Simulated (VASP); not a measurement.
# Rb: relaxation of cell and atoms with LDA

The system is Rb.

```
CELL_PARAMETERS angstrom
0.00000 4.85500 4.85500
4.85500 0.00000 4.85500
4.85500 4.85500 0.00000
ATOMIC_POSITIONS crystal
Rb 0.00000 0.00000 0.00000
Rb 0.25000 0.25000 0.25000
```

This isn't the form of Rb at room conditions, which is bcc.

```json
{"Program": "VASP 6.6.1", "Task": "relaxation of cell and atoms", "Functional": "LDA", "Potentials or basis": "VASP PAW LDA potentials, release 64 (Rb_sv)", "Cutoff": "500 eV", "k mesh": "4 × 4 × 4", "Occupations": "fermi-dirac, width 0.05 eV", "Spin": "no spin polarisation", "Dipole correction": "no", "Further INCAR settings": "ALGO = Normal; EDIFF = 1e-07; IBRION = 2; EDIFFG = -0.02; NSW = 60; ISIF = 3"}
```

The pressure after relaxing is 0.0 GPa and the band gap on the k mesh is zero (bands 9 and 10 overlap by 0.21 eV).

Final structure:
```cif
data_structure
_symmetry_space_group_name_H-M 'P 1'
_symmetry_Int_Tables_number 1
_cell_length_a 6.8660
_cell_length_b 6.8660
_cell_length_c 6.8660
_cell_angle_alpha 60.000
_cell_angle_beta 60.000
_cell_angle_gamma 60.000
_cell_volume 228.87
loop_
_atom_site_label
_atom_site_type_symbol
_atom_site_fract_x
_atom_site_fract_y
_atom_site_fract_z
_atom_site_occupancy
Rb1 Rb 0.00000 0.00000 0.00000 1
Rb2 Rb 0.25000 0.25000 0.25000 1
```

Levels at points of the mesh, in eV from the Fermi level:
```
           k point  band 7  band 8  band 9  band 10  band 11  band 12
(0.00, 0.00, 0.00)  -13.36  -13.36   -1.84     2.03     2.03     2.03
(0.50, 0.00, 0.00)  -13.35  -13.35   -0.77    -0.09     1.67     1.67
(0.50, 0.50, 0.00)  -13.33  -13.33   -0.06    -0.06     0.98     0.98
```

It took 18 s on 1 thread of Intel Xeon 8481C, with other jobs on the host, peak memory 0.25 GiB.

Caveat: the relaxation stopped at its first step, so nothing moved.
